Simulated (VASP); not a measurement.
Ta2SiO3:

```
Ta Si O
1.0
     4.11849    0.00000    0.00000
     0.00000    4.11849    0.00000
     0.00000    0.00000    4.81460
Ta Si O
2 1 3
Direct
  0.50000 0.50000 0.00000
  0.00000 0.00000 0.00000
  0.50000 0.50000 0.50000
  0.00000 0.50000 0.50000
  0.50000 0.00000 0.50000
  0.00000 0.00000 0.50000
```

The cell was generated, and may not be a known phase.

| Quantity | Value |
| --- | --- |
| Program | VASP 6.6.1 |
| Task | relaxation of cell and atoms |
| Functional | PBE |
| Potentials or basis | VASP PAW PBE potentials, release 64 (Ta_pv, Si, O) |
| Cutoff | 600 eV |
| k mesh | 3 × 3 × 3 |
| Occupations | gaussian, width 0.15 eV |
| Spin | no spin polarisation |

At the start: pressure -4.0 GPa; volume 13.61 Å³/atom.

How do energy, volume and symmetry change on relaxing?

Over 3 steps the energy falls by 5.0 meV/atom and the volume is 13.22 Å³/atom (-2.9 %); space group P4/mmm (No. 123, to 0.1 Å) before and after.

The path:
| step | energy change (eV) | largest force (eV/Å) | pressure (GPa) | volume (Å³) |
| --- | --- | --- | --- | --- |
| 1 | 0.0000 | 0.0000 | -3.97 | 81.67 |
| 2 | -0.0161 | 0.0000 | 2.88 | 77.74 |
| 3 | -0.0303 | 0.0000 | -0.03 | 79.30 |

Final structure:
```
Ta Si O
1.0
     4.08148    0.00000    0.00000
     0.00000    4.08148    0.00000
     0.00000    0.00000    4.76056
Ta Si O
2 1 3
Direct
  0.50000 0.50000 0.00000
  0.00000 0.00000 0.00000
  0.50000 0.50000 0.50000
  0.00000 0.50000 0.50000
  0.50000 0.00000 0.50000
  0.00000 0.00000 0.50000
```

Caveat: the k points lie up to 0.51 Å⁻¹ apart in the final cell.

Timing: the PBE cell relaxation behind this (6 atoms in its input) took 54 s (wall time) on one MPI rank of Intel Xeon 8481C. The command was `mpirun -np 1 vasp_std > vasp.out`. The host was shared with other jobs.
